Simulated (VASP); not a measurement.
AlGaN2, 4 atoms in the cell. Symmetry: P4/mmm, No. 123, tetragonal system. The conventional cell has a = 2.771 Å, b = 2.771 Å, c = 4.371 Å, α = 90.00°, β = 90.00°, γ = 90.00°. Al (site symmetry 4/mmm) has 6 N at 1.96 to 2.19 Å within 2.6 Å. Within 2.6 Å of N (site symmetry 4/mmm) lie 4 Ga at 1.96 Å and 2 Al at 2.19 Å. Within 2.6 Å of N (site symmetry 4/mmm) lie 4 Al at 1.96 Å and 2 Ga at 2.19 Å. Within 2.6 Å of Ga (site symmetry 4/mmm) lie 6 N at 1.96 to 2.19 Å.  This cell differs from its parent crystal: epitaxial xy strain -5.2%.

- Program: VASP 6.6.1
- Task: single point
- Functional: PBE
- Potentials or basis: VASP PAW PBE potentials, release 64 (Al, N, Ga_d)
- Cutoff: 520 eV
- k mesh: 8 × 8 × 6
- Occupations: fermi-dirac, width 0.02 eV
- Spin: no spin polarisation
- Dipole correction: no
- Further INCAR settings: ALGO = Normal; EDIFF = 1e-06; NBANDS = 21

Potentials or basis: VASP PAW PBE potentials, release 64 (Al, N, Ga_d).

Command:

```bash
$ cat potpaw_PBE.64/Al/POTCAR potpaw_PBE.64/N/POTCAR potpaw_PBE.64/Ga_d/POTCAR > POTCAR
$ mpirun -np 1 vasp_std > vasp.out
```

Hardware: 1 thread of AMD EPYC 9R45 96-Core Processor (Zen 5), with other jobs on the host.

Question: How long does it take, and how much memory?

Answer: It took 17 s on 1 thread of AMD EPYC 9R45 96-Core Processor (Zen 5), with other jobs on the host, peak memory 0.15 GiB. Counts: scf iterations 13, k points 60.
